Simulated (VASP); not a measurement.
# NaMg5Cl11 in VASP: further runs, part 3 of 3

VASP 6.6.1. Earlier steps stand in the parts before.

### 4 Single point, PBE

This run uses another cell than the first one, of 27.03 Å³/atom.

The input, INCAR:

```
SYSTEM = NaMg5Cl11
  ALGO = Normal
  EDIFF = 1E-6
  ENCUT = 520
  GGA = PE
  GGA_COMPAT = .FALSE.
  ISIF = 2
  ISMEAR = 0
  LASPH = .TRUE.
  LCHARG = .TRUE.
  LELF = .TRUE.
  LREAL = .FALSE.
  LVHAR = .TRUE.
  LWAVE = .FALSE.
  NBANDS = 61
  NELM = 120
  PREC = Accurate
  SIGMA = 0.02
```

The input, KPOINTS:

```
k-points
0
G
  3 3 3
  0 0 0
```

The input, POSCAR:

```
NaMg5Cl11
1.0
    7.4550160000      0.3093690000     -0.0565790000
    0.3240670000      7.7614830000      0.1038220000
   -0.0564430000      0.1081520000      7.9574800000
Na Cl Mg
1 11 5
Direct
    0.6143090421      0.8867417574      0.5279161085
    0.7138125090      0.3588626967      0.8562613183
    0.9770865103      0.4891956453      0.1666935239
    0.4469274657      0.2592969438      0.1714163500
    0.8431142505      0.1482372592      0.4409809922
    0.9211642662      0.7141532930      0.7037723734
    0.1983769534      0.3682770948      0.5766836685
    0.7121398055      0.8997242927      0.1421885619
    0.6070400530      0.5499154764      0.4410016550
    0.2626796009      0.8097452728      0.3015803697
    0.0807105581      0.0795648454      0.9621694055
    0.4557903214      0.7841645437      0.8391807121
    0.8746860144      0.4192113257      0.5883987272
    0.3694861988      0.9735879358      0.0684343635
    0.7588318197      0.6589444660      0.9486387437
    0.8439657094      0.2021624794      0.1351963357
    0.3031490212      0.4968802018      0.3314791097
```

Potentials or basis: VASP PAW PBE potentials, release 64 (Na_pv, Cl, Mg).

Command:

```console
$ cat potpaw_PBE.64/Na_pv/POTCAR potpaw_PBE.64/Cl/POTCAR potpaw_PBE.64/Mg/POTCAR > POTCAR
$ mpirun -np 1 vasp_std > vasp.out
```

OUTCAR:

```text
SYSTEM = NaMg5Cl11
   EDIFF = 1E-6
   ENCUT = 520
   GGA = PE
   ISIF = 2
   ISMEAR = 0
   LASPH = .TRUE.
   LREAL = .FALSE.
   NELM = 120
   PREC = Accurate

 ion  position               nearest neighbor table
   1  0.614  0.887  0.528-   9 2.73
   2  0.714  0.359  0.856-  15 2.51  13 2.51  16 2.64
   3  0.977  0.489  0.167-  16 2.53  15 2.62  17 2.75
   4  0.447  0.259  0.171-  17 2.45  14 2.50  16 2.98
   5  0.843  0.148  0.441-  16 2.46  13 2.46
   6  0.921  0.714  0.704-  15 2.36  13 2.54
   7  0.198  0.368  0.577-  17 2.34  13 2.42
   8  0.712  0.900  0.142-  15 2.46  16 2.62  14 2.63
   9  0.607  0.550  0.441-  13 2.44  17 2.49   1 2.73
  10  0.263  0.810  0.302-  14 2.40  17 2.43
  11  0.081  0.080  0.962-  14 2.38  16 2.40
  12  0.456  0.784  0.839-  14 2.43  15 2.52
  13  0.875  0.419  0.588-   7 2.42   9 2.44   5 2.46   2 2.51   6 2.54  15 3.54
  14  0.369  0.974  0.068-  11 2.38  10 2.40  12 2.43   4 2.50   8 2.63
  15  0.759  0.659  0.949-   6 2.36   8 2.46   2 2.51  12 2.52   3 2.62  13 3.54
  16  0.844  0.202  0.135-  11 2.40   5 2.46   3 2.53   8 2.62   2 2.64   4 2.98
  17  0.303  0.497  0.331-   7 2.34  10 2.43   4 2.45   9 2.49   3 2.75

  LATTYP: Found a triclinic cell.
 ALAT       =    10.3155302913
 B/A-ratio  =     0.7233410841
 C/A-ratio  =     0.7714983968
 COS(alpha) =     0.0141042471
 COS(beta)  =     0.0302677716
 COS(gamma) =     0.6608341335

  Lattice vectors:

 A1 = (  -7.1309490000,   7.4521140000,   0.1604010000)
 A2 = (  -7.4550160000,  -0.3093690000,   0.0565790000)
 A3 = (  -0.0564430000,   0.1081520000,   7.9574800000)

Analysis of symmetry for initial positions (statically):
=====================================================================
 Subroutine PRICEL returns:
 Original cell was already a primitive cell.

 Routine SETGRP: Setting up the symmetry group for a
 triclinic supercell.

 Subroutine GETGRP returns: Found  1 space group operations
 (whereof  1 operations were pure point group operations)
 out of a pool of  2 trial point group operations.

The static configuration has the point symmetry C_1 .

Analysis of symmetry for dynamics (positions and initial velocities):
=====================================================================
 Subroutine PRICEL returns:
 Original cell was already a primitive cell.

 Routine SETGRP: Setting up the symmetry group for a
 triclinic supercell.

 Subroutine GETGRP returns: Found  1 space group operations
 (whereof  1 operations were pure point group operations)
 out of a pool of  2 trial point group operations.

The dynamic configuration has the point symmetry C_1 .

 Subroutine INISYM returns: Found  1 space group operations
 (whereof  1 operations are pure point group operations),
 and found     1 'primitive' translations

----------------------------------------------------------------------------------------

                                     Primitive cell

  volume of cell :     459.5255

  direct lattice vectors                    reciprocal lattice vectors
     7.455016000  0.309369000 -0.056579000     0.134379096 -0.005624534  0.001029605
     0.324067000  7.761483000  0.103822000    -0.005370577  0.129089574 -0.001792581
[... 73 lines left out ...]
  0.333333 -0.000000  0.000000      2.000000
  0.000000  0.333333  0.000000      2.000000
  0.333333  0.333333 -0.000000      2.000000
 -0.333333  0.333333 -0.000000      2.000000
 -0.000000 -0.000000  0.333333      2.000000
  0.333333 -0.000000  0.333333      2.000000
 -0.333333  0.000000  0.333333      2.000000
  0.000000  0.333333  0.333333      2.000000
  0.333333  0.333333  0.333333      2.000000
 -0.333333  0.333333  0.333333      2.000000
  0.000000 -0.333333  0.333333      2.000000
  0.333333 -0.333333  0.333333      2.000000
 -0.333333 -0.333333  0.333333      2.000000
   k-points           NKPTS =     14   k-points in BZ     NKDIM =     14   number of bands    NBANDS=     61
   number of dos      NEDOS =    301   number of ions     NIONS =     17
   total plane-waves  NPLWV = 201600
   dimension x,y,z NGX =    56 NGY =   60 NGZ =   60
   dimension x,y,z NGXF=   112 NGYF=  120 NGZF=  120
   ions per type =               1  11   5
   NGX,Y,Z   is equivalent  to a cutoff of  12.48, 12.84, 12.53 a.u.
   NGXF,Y,Z  is equivalent  to a cutoff of  24.95, 25.68, 25.07 a.u.
 SYSTEM =  NaMg5Cl11
   PREC   = accura    normal or accurate (medium, high low for compatibility)
   ISTART =      0    job   : 0-new  1-cont  2-samecut
   ICHARG =      2    charge: 1-file 2-atom 10-const
   ISPIN  =      1    spin polarized calculation?
   LNONCOLLINEAR =      F non collinear calculations
   LSORBIT =      F    spin-orbit coupling
   LASPH  =      T    aspherical Exc in radial PAW
   ENCUT  =  520.0 eV  38.22 Ry    6.18 a.u.  13.87 14.45 14.80*2*pi/ulx,y,z
   NELM   =    120;   NELMIN=  2; NELMDL= -5     # of ELM steps
   EDIFF  = 0.1E-05   stopping-criterion for ELM
   LREAL  =      F    real-space projection
[... 7 lines left out ...]
   TEBEG  =    0.0;   TEEND  =   0.0 temperature during run
   PSTRESS=    0.0 pullay stress
   NELECT =      94.0000    total number of electrons
   NUPDOWN=      -1.0000    fix difference up-down
   EMIN   =  10.00;   EMAX   =-10.00  energy-range for DOS
   EFERMI =   0.00;   METHOD = LEGACY
   ISMEAR =     0;   SIGMA  =   0.02  broadening in eV -4-tet -1-fermi 0-gaus
   EFERMI_NEDOS =   21; number of points for ismear=-14 and -15
   IALGO  =     38    algorithm
   IMIX   =      4    mixing-type and parameters
     AMIX     =   0.40;   BMIX     =  1.00
     AMIX_MAG =   1.60;   BMIX_MAG =  1.00
  volume/ion in A,a.u.               =      27.03       182.41
  Fermi-wavevector in a.u.,A,eV,Ry     =   0.964601  1.822831 12.659603  0.930455
  Thomas-Fermi vector in A             =   2.094246
   LORBIT       =      0    0 simple, 1 ext, 2 COOP (PROOUT), +10 PAW based schemes
   GGA     = PE    functional components
   LHFCALC =     F    Hartree Fock is set to
   AEXX    =    0.0000 exact exchange contribution
   IVDW    =     0    specifies the selected vdW correction
   LEPSILON=     F    determine dielectric tensor
   LRPA    =     F    only Hartree local field effects (RPA)
 non-spin polarized calculation
 Gauss-broadening in eV      SIGMA  =   0.02
  energy-cutoff  :      520.00
  volume of cell :      459.53
 maximum number of plane-waves:     12411
   NGX = 27   NGY = 29   NGZ = 29

 number of electron      93.9999995 magnetization

 Free energy of the ion-electron system (eV)
  ---------------------------------------------------
  ext. energy  EPLUGINS =         0.00000000
  ---------------------------------------------------
  free energy    TOTEN  =       -58.90953861 eV

  energy without entropy =      -58.90953861  energy(sigma->0) =      -58.90953861

 E-fermi :  -0.8179     XC(G=0):  -7.5374

 val. band max:       -0.9424777010   @ k =   0.3333   0.3333   0.3333
 cond. band min:       3.5033381241   @ k =   0.0000   0.0000   0.0000
 fundamental gap:      4.4458158251
 Fermi energy:        -0.8179345628

 k-point     1 :       0.0000    0.0000    0.0000
  band No.  band energies     occupation
      1     -22.5078      2.00000
      2     -22.5034      2.00000
      3     -22.4805      2.00000
      4     -14.6545      2.00000
      5     -14.3620      2.00000
      6     -14.1192      2.00000
[... 857 lines left out ...]
     58       6.9267      0.00000
     59       7.1709      0.00000
 [bands above 59 left out]

------------------------ aborting loop because EDIFF is reached ----------------------------------------

  FORCE on cell =-STRESS in cart. coord.  units (eV):
  Direction    XX          YY          ZZ          XY          YZ          ZX
  --------------------------------------------------------------------------------------
  -------------------------------------------------------------------------------------
  Total       -0.6037565     -0.7332260     -0.5087841      0.1930376      0.2891759      0.0224766
  in kB       -2.1050519     -2.5564591     -1.7739221      0.6730433      1.0082379      0.0783668
  external PRESSURE =      -2.1451444 kB  Pullay stress =       0.0000000 kB

 VOLUME and BASIS-vectors are now :
 -----------------------------------------------------------------------------
  energy-cutoff  :      520.00
  volume of cell :      459.53
      direct lattice vectors                 reciprocal lattice vectors
     7.455016000  0.309369000 -0.056579000     0.134379096 -0.005624534  0.001029605
     0.324067000  7.761483000  0.103822000    -0.005370577  0.129089574 -0.001792581
    -0.056443000  0.108152000  7.957480000     0.001025528 -0.001724235  0.125698634

 POSITION                                       TOTAL-FORCE (eV/Angst)
 -----------------------------------------------------------------------------------
      4.83725      7.12957      4.25819         0.003943     -0.003985     -0.038939
      5.38945      3.09874      6.81055        -0.006859     -0.017055      0.051281
      7.43332      4.11719      1.32197        -0.006780      0.028373     -0.032637
      3.40621      2.16933      1.36568        -0.020988      0.011032     -0.016627
      6.30858      1.45907      3.47679         0.022031      0.000114     -0.005635
      7.05900      5.90398      5.62228        -0.024371     -0.006228      0.010651
[... 9 lines left out ...]
      6.34966      1.84480      1.04906         0.008241      0.005472     -0.018045
      2.40229      3.98616      2.67217         0.021323      0.012488     -0.005171
 -----------------------------------------------------------------------------------
    total drift:                               -0.000270     -0.000646      0.000450

  FREE ENERGIE OF THE ION-ELECTRON SYSTEM (eV)
  ---------------------------------------------------
  free  energy   TOTEN  =       -58.9095386086 eV

  energy  without entropy=      -58.9095386086  energy(sigma->0) =      -58.90953861
```

It took 8.9 min on 1 thread of Oxide Virtual Turin-like, shared host; peak memory 0.59 GiB.

Results:

```yaml
Free_energy: -58.9095 eV
Pressure: -0.2 GPa
Largest_force: 0.055 eV/Å
Band_gap_on_the_k_mesh: 4.45 eV (least direct gap 4.48 eV)
```

Forces in eV/Å, atoms in the order of the input:
```
Na   0.004 -0.004 -0.039
Cl  -0.007 -0.017  0.051
Cl  -0.007  0.028 -0.033
Cl  -0.021  0.011 -0.017
Cl   0.022  0.000 -0.006
Cl  -0.024 -0.006  0.011
Cl  -0.051 -0.002  0.007
Cl  -0.031  0.021 -0.012
Cl   0.029  0.015 -0.008
Cl  -0.006 -0.013  0.019
Cl   0.008  0.008 -0.019
Cl   0.009 -0.016  0.051
Mg   0.021  0.008  0.017
Mg   0.012 -0.032  0.005
Mg   0.011 -0.019 -0.005
Mg   0.008  0.005 -0.018
Mg   0.021  0.012 -0.005
```

### 5 Summary

| cell | smearing | gap on the mesh (eV) | pressure (GPa) | largest force (eV/Å) |
| --- | --- | --- | --- | --- |
| a = 7.339, b = 7.493, c = 8.059 Å, angles 92.7, 92.6, 91.5°, 17 atoms, atomic positions A | fermi-dirac 0.1379 eV | 3.37 | 2.0 | 2.70 |
| a = 7.339, b = 7.493, c = 8.059 Å, angles 92.7, 92.6, 91.5°, 17 atoms, atomic positions B | fermi-dirac 0.0991 eV | 4.03 | 4.5 | 3.76 |
| a = 7.462, b = 7.769, c = 7.958 Å, angles 88.5, 90.8, 85.2°, 17 atoms, atomic positions C | gaussian 0.02 eV | 4.45 | -0.2 | 0.05 |

Alike in all rows: task single point; level PBE; potentials or basis VASP PAW PBE potentials, release 64 (Na_pv, Cl, Mg); no spin polarisation; k mesh 3 × 3 × 3; cutoff (eV) 520.

Caveats: the atoms stand as in a frame of molecular dynamics (at least some runs).

Total energies depend on the potentials used, so only differences within one code and one set of settings carry meaning.
